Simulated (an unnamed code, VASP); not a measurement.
Ge4P in VASP and in the unnamed code

Contents of INCAR:

```
SYSTEM = Ge4P
PREC = Accurate ; ENCUT = 600
EDIFF = 1E-6 ; ISMEAR = 0
SIGMA = 0.1 ; LREAL = .False.
LASPH = .True. ; NELM = 100
ALGO = Normal ; ISIF = 3
LWAVE = .False. ; LCHARG = .False.
GGA = PE ; IBRION = 2
NSW = 90 ; EDIFFG = -0.04
```

KPOINTS

```
regular mesh
0
Gamma
  4 4 4
  0 0 0
```

Contents of POSCAR:

```
Ge4P
1.0
    0.0000000000      3.6131708100      3.6131708100
    3.6131708100      0.0000000000      3.6131708100
    3.6131708100      3.6131708100      0.0000000000
Ge P
4 1
Direct
    0.8804454800      0.8804454800      0.8804454800
    0.8804454800      0.8804454800      0.3586635500
    0.8804454800      0.3586635500      0.8804454800
    0.3586635500      0.8804454800      0.8804454800
    0.2500000000      0.2500000000      0.2500000000
```

Input for the unnamed code:

```yaml
crystal:
  lattice:
    - [0.0, 3.61317081, 3.61317081]
    - [3.61317081, 0.0, 3.61317081]
    - [3.61317081, 3.61317081, 0.0]
  atoms:
    - { symbol: Ge, position: [0.88044548, 0.88044548, 0.88044548] }
    - { symbol: Ge, position: [0.88044548, 0.88044548, 0.35866355] }
    - { symbol: Ge, position: [0.88044548, 0.35866355, 0.88044548] }
    - { symbol: Ge, position: [0.35866355, 0.88044548, 0.88044548] }
    - { symbol: P, position: [0.25, 0.25, 0.25] }
basis:
  ecutwfc: 420
kpoints:
  mp_grid: { grid: [4, 4, 4] }
hamiltonian:
  xc: pbe
scf:
  occupations: { method: gaussian, width: 0.1 }
  lower_state_search: "off"
output:
  forces: true
  stress: true
  eigenvalues: true
relax:
  adjacent_minimum: "off"
  f_tol: 0.04
  max_steps: 70
  cell: { stress_tol: 0.4 }
```

Alike in both runs: task relaxation of cell and atoms; functional PBE; k mesh 4 × 4 × 4; occupations gaussian, width 0.1 eV; no spin polarisation.

|  | VASP | unnamed code |
| --- | --- | --- |
| version | VASP 6.6.1 | unnamed code |
| potentials or method | VASP PAW PBE potentials, release 64 (Ge_d, P), cutoff 600 eV | scalar-relativistic, plane waves, PAW |
| valence electrons in the cell | 61 | 61 |

```csv
,VASP,unnamed code,unnamed code less VASP
"gap on the k mesh at the Fermi level, each at its own relaxed structure (eV)",none,none,-
relaxed volume (Å³/atom),22.63,22.59,-0.046
relaxed length of the cell vector where the two differ most in proportion (Å),5.429,5.426,-0.0037
```

A gap of «none» marks a metal or a gap that the smearing closes.

The k mesh is coarse, so the values compare programs but aren't converged. Noted on VASP's run: the volume moved by over 15 %.

Run times:

|  | VASP | unnamed code |
| --- | --- | --- |
| wall time | not given | 17 s |
| run on | 1 core | 1 thread |
| processor | Intel Xeon 6975P-C (Granite Rapids) | Arm Neoverse V1 |
| launch command | `mpirun -np 1 vasp_std > vasp.out` | `dft run input.yaml --threads 1 --pin off --max-ram 2048MiB --backend cpu --events-out ev --progress --plain --runs-dir out` |

Each time is that of a single run on a host shared with other jobs, which can slow it. The unnamed code's time covers its whole relaxation, of 5 steps. The unnamed code was a development build. These times show the scale of the cost.
